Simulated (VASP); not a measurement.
# Cr in VASP: notebook

The runs below take Cr through single point, relaxation of volume and atoms at fixed shape, with LDA.

Everything below comes from runs of VASP 6.6.1. Logs are shortened: lines on timing, memory, paths and dates and some standing lists are left out, and cuts for length are marked.

## Step 1: The cell of the first run

The structure is tetragonal, space group I4/mmm (No. 139). The conventional cell has a = 2.802 Å, b = 2.802 Å, c = 2.780 Å, α = 90.00°, β = 90.00°, γ = 90.00°. Within 3.2 Å of Cr (site symmetry 4/mmm) lie 14 Cr at 2.42 to 2.80 Å.

## Step 2: Single point, LDA

Input file INCAR:

```
SYSTEM = Cr
ALGO = Fast ; EDIFF = 1E-6
ENCUT = 520 ; GGA = CA
ISIF = 2 ; ISMEAR = 1
LASPH = .TRUE. ; LCHARG = .FALSE.
LREAL = .FALSE. ; LWAVE = .FALSE.
NBANDS = 19 ; NELM = 100
PREC = Accurate ; SIGMA = 0.1
```

Input file KPOINTS:

```
k-points
0
G
  18 18 18
  0 0 0
```

Input file POSCAR:

```
Cr
1.0
    2.8020843679      0.0000000000      0.0000000000
    0.0000000000      2.8020843679      0.0000000000
    0.0000000000      0.0000000000      2.7804841861
Cr
2
Direct
    0.0000000000      0.0000000000      0.0000000000
    0.5000000000      0.5000000000      0.5000000000
```

Potentials or basis: VASP PAW LDA potentials, release 64 (Cr_pv).

On the command line:

```
> cat potpaw_LDA.64/Cr_pv/POTCAR > POTCAR
> mpirun -np 1 vasp_std > vasp.out
```

OUTCAR:

```text
SYSTEM = Cr
   EDIFF = 1E-6
   ENCUT = 520
   GGA = CA
   ISIF = 2
   ISMEAR = 1
   LASPH = .TRUE.
   LREAL = .FALSE.
   NELM = 100
   PREC = Accurate

 ion  position               nearest neighbor table
   1  0.000  0.000  0.000-   2 2.42   2 2.42   2 2.42   2 2.42   2 2.42   2 2.42   2 2.42   2 2.42

   2  0.500  0.500  0.500-   1 2.42   1 2.42   1 2.42   1 2.42   1 2.42   1 2.42   1 2.42   1 2.42

  LATTYP: Found a simple tetragonal cell.
 ALAT       =     2.8020843679
 C/A-ratio  =     0.9922913878

  Lattice vectors:

 A1 = (   2.8020843679,   0.0000000000,   0.0000000000)
 A2 = (   0.0000000000,   2.8020843679,   0.0000000000)
 A3 = (   0.0000000000,   0.0000000000,   2.7804841861)

Analysis of symmetry for initial positions (statically):
=====================================================================
 Subroutine PRICEL returns following result:

  LATTYP: Found a body centered tetragonal cell.
 ALAT       =     2.8020843679
 C/A-ratio  =     0.9922913878

  Lattice vectors:

 A1 = (  -1.4010421840,  -1.4010421840,  -1.3902420931)
 A2 = (   1.4010421840,   1.4010421840,  -1.3902420930)
 A3 = (   1.4010421840,  -1.4010421840,   1.3902420931)

   2 primitive cells build up your supercell.

 Routine SETGRP: Setting up the symmetry group for a
 simple tetragonal supercell.

 Subroutine GETGRP returns: Found 16 space group operations
 (whereof 16 operations were pure point group operations)
 out of a pool of 16 trial point group operations.

The static configuration has the point symmetry D_4h.

Analysis of symmetry for dynamics (positions and initial velocities):
=====================================================================
 Subroutine PRICEL returns following result:

  LATTYP: Found a body centered tetragonal cell.
 ALAT       =     2.8020843679
 C/A-ratio  =     0.9922913878

  Lattice vectors:

 A1 = (  -1.4010421840,  -1.4010421840,  -1.3902420931)
 A2 = (   1.4010421840,   1.4010421840,  -1.3902420930)
 A3 = (   1.4010421840,  -1.4010421840,   1.3902420931)

   2 primitive cells build up your supercell.

 Routine SETGRP: Setting up the symmetry group for a
 simple tetragonal supercell.

 Subroutine GETGRP returns: Found 16 space group operations
 (whereof 16 operations were pure point group operations)
 out of a pool of 16 trial point group operations.

The dynamic configuration has the point symmetry D_4h.

 Subroutine INISYM returns: Found 16 space group operations
 (whereof 16 operations are pure point group operations),
 and found     2 'primitive' translations

----------------------------------------------------------------------------------------

                                     Primitive cell

  volume of cell :      10.9157

  direct lattice vectors                    reciprocal lattice vectors
    -1.401042184 -1.401042184 -1.390242093     0.000000000 -0.356877192 -0.359649591
     1.401042184  1.401042184 -1.390242093     0.356877192  0.000000000 -0.359649591
     1.401042184 -1.401042184  1.390242093     0.356877192 -0.356877192  0.000000000

  length of vectors
     2.420456874  2.420456874  2.420456874     0.506664739  0.506664739  0.504700565

  position of ions in fractional coordinates (direct lattice)
     0.000000000  0.000000000  0.000000000

  ion indices of the primitive-cell ions
   primitive index   ion index
                 1           1

----------------------------------------------------------------------------------------

 KPOINTS: k-points

Automatic generation of k-mesh.
 Grid dimensions read from file:
 generate k-points for:   18   18   18

 Generating k-lattice:

  Cartesian coordinates                     Fractional coordinates (reciprocal lattice)
     0.019826511  0.000000000  0.000000000     0.055555556  0.000000000  0.000000000
     0.000000000  0.019826511  0.000000000     0.000000000  0.055555556  0.000000000
     0.000000000  0.000000000  0.019980533     0.000000000  0.000000000  0.055555556

  Length of vectors
     0.019826511  0.019826511  0.019980533

  Shift w.r.t. Gamma in fractional coordinates (k-lattice)
     0.000000000  0.000000000  0.000000000

 Subroutine IBZKPT returns following result:
 ===========================================

 Found    550 irreducible k-points:

 Following reciprocal coordinates:
            Coordinates               Weight
  0.000000  0.000000  0.000000      1.000000
  0.055556  0.000000  0.000000      4.000000
  0.111111  0.000000  0.000000      4.000000
  0.166667  0.000000  0.000000      4.000000
  0.222222  0.000000  0.000000      4.000000
  0.277778  0.000000  0.000000      4.000000
[... 16 lines left out ...]
  0.277778  0.111111  0.000000      8.000000
  0.333333  0.111111  0.000000      8.000000
 [... further k-points ...]
   k-points           NKPTS =    550   k-points in BZ     NKDIM =    550   number of bands    NBANDS=     19
   number of dos      NEDOS =    301   number of ions     NIONS =      2
   total plane-waves  NPLWV =  13824
   dimension x,y,z NGX =    24 NGY =   24 NGZ =   24
   dimension x,y,z NGXF=    48 NGYF=   48 NGZF=   48
   ions per type =               2
   NGX,Y,Z   is equivalent  to a cutoff of  14.24, 14.24, 14.35 a.u.
   NGXF,Y,Z  is equivalent  to a cutoff of  28.48, 28.48, 28.70 a.u.
 SYSTEM =  Cr
   PREC   = accura    normal or accurate (medium, high low for compatibility)
   ISTART =      0    job   : 0-new  1-cont  2-samecut
   ICHARG =      2    charge: 1-file 2-atom 10-const
   ISPIN  =      1    spin polarized calculation?
   LNONCOLLINEAR =      F non collinear calculations
   LSORBIT =      F    spin-orbit coupling
   LASPH  =      T    aspherical Exc in radial PAW
   ENCUT  =  520.0 eV  38.22 Ry    6.18 a.u.   5.21  5.21  5.17*2*pi/ulx,y,z
   NELM   =    100;   NELMIN=  2; NELMDL= -5     # of ELM steps
   EDIFF  = 0.1E-05   stopping-criterion for ELM
   LREAL  =      F    real-space projection
   EDIFFG = 0.1E-04   stopping-criterion for IOM
   NSW    =      0    number of steps for IOM
   IBRION =     -1    ionic relax: 0-MD 1-quasi-New 2-CG
   NFREE  =      0    steps in history (QN), initial steepest desc. (CG)
   ISIF   =      2    stress and relaxation
   ISYM   =      2    0-nonsym 1-usesym 2-fastsym
   POTIM  = 0.5000    time-step for ionic-motion
   TEBEG  =    0.0;   TEEND  =   0.0 temperature during run
   PSTRESS=    0.0 pullay stress
   NELECT =      24.0000    total number of electrons
   NUPDOWN=      -1.0000    fix difference up-down
   EMIN   =  10.00;   EMAX   =-10.00  energy-range for DOS
   EFERMI =   0.00;   METHOD = LEGACY
   ISMEAR =     1;   SIGMA  =   0.10  broadening in eV -4-tet -1-fermi 0-gaus
   EFERMI_NEDOS =   21; number of points for ismear=-14 and -15
   IALGO  =     68    algorithm
   IMIX   =      4    mixing-type and parameters
     AMIX     =   0.40;   BMIX     =  1.00
     AMIX_MAG =   1.60;   BMIX_MAG =  1.00
  volume/ion in A,a.u.               =      10.92        73.66
  Fermi-wavevector in a.u.,A,eV,Ry     =   1.689602  3.192884 38.841278  2.854753
  Thomas-Fermi vector in A             =   2.771699
   LORBIT       =      0    0 simple, 1 ext, 2 COOP (PROOUT), +10 PAW based schemes
   GGA     = CA    functional components
   LHFCALC =     F    Hartree Fock is set to
   AEXX    =    0.0000 exact exchange contribution
   IVDW    =     0    specifies the selected vdW correction
   LEPSILON=     F    determine dielectric tensor
   LRPA    =     F    only Hartree local field effects (RPA)
 non-spin polarized calculation
 RMM-DIIS sequential band-by-band and
 Methfessel and Paxton  Order N= 1 SIGMA  =   0.10
  energy-cutoff  :      520.00
  volume of cell :       21.83
 maximum number of plane-waves:       624
 NGX is ok and might be reduce to    24

 number of electron      24.0000018 magnetization

 Free energy of the ion-electron system (eV)
  ---------------------------------------------------
  ext. energy  EPLUGINS =         0.00000000
  ---------------------------------------------------
  free energy    TOTEN  =       -21.25577761 eV

  energy without entropy =      -21.25572931  energy(sigma->0) =      -21.25576151

 E-fermi :  11.6505     XC(G=0): -14.3364

 val. band max:       11.6454192362   @ k =   0.1111   0.0000   0.3333
 cond. band min:      11.6530581371   @ k =   0.2778   0.0556   0.0000
 fundamental gap:      0.0076389010
 Fermi energy:        11.6505019701

 k-point     1 :       0.0000    0.0000    0.0000
  band No.  band energies     occupation
      1     -31.4001      2.00000
      2     -31.4001      2.00000
      3     -31.3788      2.00000
      4     -30.6281      2.00000
      5     -30.6281      2.00000
      6     -30.6239      2.00000
[... 11 lines left out ...]
     18      17.0072      0.00000
     19      17.0090      0.00000

 k-point     2 :       0.0556    0.0000    0.0000
  band No.  band energies     occupation
      1     -31.4005      2.00000
      2     -31.3939      2.00000
      3     -31.3727      2.00000
      4     -30.6408      2.00000
      5     -30.6336      2.00000
      6     -30.6293      2.00000
[... 11 lines left out ...]
     18      17.0073      0.00000
     19      17.0089      0.00000

 k-point     3 :       0.1111    0.0000    0.0000
  band No.  band energies     occupation
      1     -31.4014      2.00000
      2     -31.3755      2.00000
      3     -31.3548      2.00000
      4     -30.6775      2.00000
      5     -30.6500      2.00000
      6     -30.6452      2.00000
[... 11 lines left out ...]
     18      17.0084      0.00000
     19      21.2830      0.00000

 k-point     4 :       0.1667    0.0000    0.0000
  band No.  band energies     occupation
      1     -31.4011      2.00000
      2     -31.3457      2.00000
      3     -31.3255      2.00000
      4     -30.7354      2.00000
      5     -30.6769      2.00000
      6     -30.6715      2.00000
[... 407 lines left out ...]
     18      17.0078      0.00000
     19      19.4444      0.00000

 k-point    23 :       0.2778    0.1111    0.0000
  band No.  band energies     occupation
      1     -31.4708      2.00000
      2     -31.2210      2.00000
      3     -31.1622      2.00000
      4     -31.0140      2.00000
      5     -30.7644      2.00000
      6     -30.6910      2.00000
[... 11 lines left out ...]
     18      17.0077      0.00000
     19      18.1902      0.00000

 k-point    24 :       0.3333    0.1111    0.0000
  band No.  band energies     occupation
      1     -31.4601      2.00000
      2     -31.1683      2.00000
      3     -31.1060      2.00000
      4     -31.1016      2.00000
      5     -30.8131      2.00000
      6     -30.7347      2.00000
[... 11 lines left out ...]
     18      16.9653      0.00000
     19      17.0460      0.00000

 [... further k-points ...]
[... 5 lines left out ...]
  --------------------------------------------------------------------------------------
  -------------------------------------------------------------------------------------
  Total       -0.4269089     -0.4269089      0.0066662      0.0000000      0.0000000      0.0000000
  in kB      -31.3301843    -31.3301843      0.4892213      0.0000000      0.0000000      0.0000000
  external PRESSURE =     -20.7237158 kB  Pullay stress =       0.0000000 kB

 VOLUME and BASIS-vectors are now :
 -----------------------------------------------------------------------------
  energy-cutoff  :      520.00
  volume of cell :       21.83
      direct lattice vectors                 reciprocal lattice vectors
     2.802084368  0.000000000  0.000000000     0.356877192  0.000000000  0.000000000
     0.000000000  2.802084368  0.000000000     0.000000000  0.356877192  0.000000000
     0.000000000  0.000000000  2.780484186     0.000000000  0.000000000  0.359649591

 POSITION                                       TOTAL-FORCE (eV/Angst)
 -----------------------------------------------------------------------------------
      0.00000      0.00000      0.00000         0.000000     -0.000000      0.000000
      1.40104      1.40104      1.39024        -0.000000      0.000000     -0.000000
 -----------------------------------------------------------------------------------
    total drift:                                0.000000      0.000000     -0.000000

  FREE ENERGIE OF THE ION-ELECTRON SYSTEM (eV)
  ---------------------------------------------------
  free  energy   TOTEN  =       -21.2557776149 eV

  energy  without entropy=      -21.2557293145  energy(sigma->0) =      -21.25576151
```

Wall time 93 s (1 thread of Intel Xeon 6975P-C (Granite Rapids), shared host); peak memory 0.28 GiB.

What came out:

- Free energy: -21.2558 eV
- Pressure: -2.1 GPa
- Band gap on the k mesh: zero (bands 12 and 13 overlap by 1.68 eV)

Levels at points of the mesh, in eV from the Fermi level:
```
           k point  band 8  band 9  band 10  band 11  band 12  band 13  band 14  band 15  band 16  band 17
(0.00, 0.00, 0.00)   -4.75   -4.73    -1.07    -1.00    -1.00     1.10     1.17     2.64     2.64     2.66
(0.50, 0.00, 0.00)   -4.06   -2.07    -2.07    -0.47    -0.47    -0.42    -0.42     0.72     0.72     2.68
(0.50, 0.50, 0.00)   -4.75   -2.64    -2.64     1.12     1.12     1.29     1.29     1.49     1.49     3.07
(0.00, 0.00, 0.50)   -4.01   -2.05    -2.05    -0.49    -0.49    -0.49    -0.49     0.69     0.69     2.80
(0.50, 0.00, 0.50)   -4.76   -2.72    -2.72     1.19     1.19     1.36     1.36     1.53     1.53     3.08
(0.50, 0.50, 0.50)   -2.49   -2.49    -2.49    -2.45    -2.45     1.56     1.56     1.60     1.60     5.36
```

Caveat: the run has no spin polarisation. Spin polarisation is off, so any magnetic state and its effect on volume and gap are missing.

(Continued in part 2 of 2.)
